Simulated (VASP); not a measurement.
# Si2W (P6_222) in VASP: a series of runs, part 2 of 2

VASP 6.6.1. The steps go on from the part before.

## Step 5: Single point, PBE

INCAR reads:

```
SYSTEM = Si2W
  ALGO = Normal
  EDIFF = 1E-6
  ENCUT = 520
  GGA = PE
  ISIF = 2
  ISMEAR = 0
  LASPH = .TRUE.
  LCHARG = .TRUE.
  LELF = .TRUE.
  LREAL = .FALSE.
  LVHAR = .TRUE.
  LWAVE = .FALSE.
  NBANDS = 43
  NELM = 80
  PREC = Accurate
  SIGMA = 0.03
```

KPOINTS reads:

```
k-points
0
G
  9 9 6
  0 0 0
```

POSCAR reads:

```
Si2W
1.0
    4.6143995253      0.0000000000      0.0000000000
   -2.3071997627      3.9961872121      0.0000000000
    0.0000000000      0.0000000000      6.6468916183
Si W
6 3
Direct
    0.8175753463      0.6351506926      0.5000000000
    0.1824246537      0.8175753463      0.8333333333
    0.6351506926      0.8175753463      0.1666666667
    0.1824246537      0.3648493074      0.5000000000
    0.8175753463      0.1824246537      0.8333333333
    0.3648493074      0.1824246537      0.1666666667
    0.0000000000      0.5000000000      0.1666666667
    0.5000000000      0.5000000000      0.8333333333
    0.5000000000      0.0000000000      0.5000000000
```

Potentials or basis: VASP PAW PBE potentials, release 64 (Si, W_sv).

Command:

```bash
$ cat potpaw_PBE.64/Si/POTCAR potpaw_PBE.64/W_sv/POTCAR > POTCAR
$ mpirun -np 1 vasp_std > vasp.out
```

OUTCAR:

```text
SYSTEM = Si2W
   EDIFF = 1E-6
   ENCUT = 520
   GGA = PE
   ISIF = 2
   ISMEAR = 0
   LASPH = .TRUE.
   LREAL = .FALSE.
   NELM = 80
   PREC = Accurate

 ion  position               nearest neighbor table
   1  0.818  0.635  0.500-   9 2.54   4 2.55   4 2.55   8 2.56   7 2.56   2 2.65   3 2.65   9 2.73
                             9 2.73   4 2.92   6 3.05   5 3.05
   2  0.182  0.818  0.833-   8 2.54   5 2.55   5 2.55   9 2.56   7 2.56   1 2.65   6 2.65   8 2.73
                             8 2.73   5 2.92   4 3.05   3 3.05
   3  0.635  0.818  0.167-   7 2.54   6 2.55   6 2.55   9 2.56   8 2.56   1 2.65   5 2.65   7 2.73
                             7 2.73   6 2.92   4 3.05   2 3.05
   4  0.182  0.365  0.500-   9 2.54   1 2.55   1 2.55   8 2.56   7 2.56   5 2.65   6 2.65   9 2.73
                             9 2.73   1 2.92   3 3.05   2 3.05
   5  0.818  0.182  0.833-   8 2.54   2 2.55   2 2.55   9 2.56   7 2.56   4 2.65   3 2.65   8 2.73
                             8 2.73   2 2.92   1 3.05   6 3.05
   6  0.365  0.182  0.167-   7 2.54   3 2.55   3 2.55   9 2.56   8 2.56   4 2.65   2 2.65   7 2.73
                             7 2.73   3 2.92   1 3.05   5 3.05
   7  0.000  0.500  0.167-   3 2.54   6 2.54   4 2.56   1 2.56   5 2.56   2 2.56   3 2.73   6 2.73
                             3 2.73   6 2.73   9 3.20   9 3.20   8 3.20   8 3.20
[... 1317 lines left out ...]
 [... further k-points ...]

------------------------ aborting loop because EDIFF is reached ----------------------------------------

  FORCE on cell =-STRESS in cart. coord.  units (eV):
  Direction    XX          YY          ZZ          XY          YZ          ZX
  --------------------------------------------------------------------------------------
  -------------------------------------------------------------------------------------
  Total        3.0847288      3.0847288      2.7876146     -0.0000000      0.0000000     -0.0000000
  in kB       40.3225466     40.3225466     36.4387684     -0.0000000      0.0000000     -0.0000000
  external PRESSURE =      39.0279539 kB  Pullay stress =       0.0000000 kB

 VOLUME and BASIS-vectors are now :
 -----------------------------------------------------------------------------
  energy-cutoff  :      520.00
  volume of cell :      122.57
      direct lattice vectors                 reciprocal lattice vectors
     4.614399525  0.000000000  0.000000000     0.216712921  0.125119263  0.000000000
    -2.307199763  3.996187212  0.000000000     0.000000000  0.250238527  0.000000000
     0.000000000  0.000000000  6.646891618     0.000000000  0.000000000  0.150446262

 POSITION                                       TOTAL-FORCE (eV/Angst)
 -----------------------------------------------------------------------------------
      2.30720      2.53818      3.32345        -0.000000      2.219631      0.000000
     -1.04453      3.26718      5.53908        -1.922257      1.109816      0.000000
      1.04453      3.26718      1.10782         1.922257      1.109816      0.000000
     -0.00000      1.45801      3.32345         0.000000     -2.219631      0.000000
      3.35173      0.72900      5.53908         1.922257     -1.109816     -0.000000
      1.26267      0.72900      1.10782        -1.922257     -1.109816      0.000000
     -1.15360      1.99809      1.10782         0.000000     -0.000000     -0.000000
      1.15360      1.99809      5.53908        -0.000000     -0.000000     -0.000000
      2.30720      0.00000      3.32345         0.000000      0.000000      0.000000
 -----------------------------------------------------------------------------------
    total drift:                               -0.000000      0.000000      0.000000

  FREE ENERGIE OF THE ION-ELECTRON SYSTEM (eV)
  ---------------------------------------------------
  free  energy   TOTEN  =       -72.7962171684 eV

  energy  without entropy=      -72.7962171684  energy(sigma->0) =      -72.79621717
```

stdout:

```text
POSCAR found type information on POSCAR SiW
 POSCAR found :  2 types and       9 ions
 scaLAPACK will be used
 LDA part: xc-table for (Slater+PW92), standard interpolation
 POSCAR, INCAR and KPOINTS ok, starting setup
 FFT: planning ... GRIDC
 FFT: planning ... GRID_SOFT
 FFT: planning ... GRID
 WAVECAR not read
 entering main loop
```

It took 3 min on 1 thread of Intel Xeon Platinum 8124M at 3.00GHz (Skylake/Cascade Lake), shared host; peak memory 0.36 GiB.

What came out:

```
Free energy            : -72.7962 eV
Pressure               : 3.9 GPa
Largest force          : 2.220 eV/Å
Band gap on the k mesh : 0.39 eV (least direct gap 0.73 eV)
```

Forces in eV/Å, atoms in the order of the input:
```
Si   0.000  2.220  0.000
Si  -1.922  1.110  0.000
Si   1.922  1.110  0.000
Si   0.000 -2.220  0.000
Si   1.922 -1.110  0.000
Si  -1.922 -1.110  0.000
W    0.000  0.000  0.000
W    0.000  0.000  0.000
W    0.000  0.000  0.000
```

Caveat: the cell stands under pressure; spin-orbit coupling is left out, which moves the levels of the heavy elements; forces of over 1 eV/Å act on the atoms, so gaps and moduli don't describe the material at rest. A k mesh can miss the band edges.

## Step 6: The runs side by side

| cell | gap on the mesh (eV) | pressure (GPa) | largest force (eV/Å) |
| --- | --- | --- | --- |
| a = 4.691, b = 4.691, c = 6.432 Å, angles 90.0, 90.0, 120.0°, 9 atoms, atomic positions A | 0.20 | 3.5 | 1.49 |
| a = 4.520, b = 4.520, c = 6.928 Å, angles 90.0, 90.0, 120.0°, 9 atoms, atomic positions B | 0.09 | 9.9 | 3.92 |
| a = 4.566, b = 4.566, c = 6.788 Å, angles 90.0, 90.0, 120.0°, 9 atoms, atomic positions C | 0.07 | 0.2 | 0.97 |
| a = 4.614, b = 4.614, c = 6.647 Å, angles 90.0, 90.0, 120.0°, 9 atoms, atomic positions D | 0.39 | 3.9 | 2.22 |

Alike in all rows: task single point; level PBE; potentials or basis VASP PAW PBE potentials, release 64 (Si, W_sv); no spin polarisation; k mesh 9 × 9 × 6; cutoff (eV) 520; smearing gaussian 0.03 eV.

Caveats: spin-orbit coupling is left out, which moves the levels of the heavy elements; forces of over 1 eV/Å act on the atoms, so gaps and moduli don't describe the material at rest (at least some runs); the stress differs along the axes, from -1 to 13 GPa (at least some runs); the stress differs along the axes, from -4 to 17 GPa (at least some runs); the stress differs along the axes, from -6 to 3 GPa (at least some runs); the cell stands under pressure (at least some runs).

Absolute energies hang on the potentials; compare differences alone.
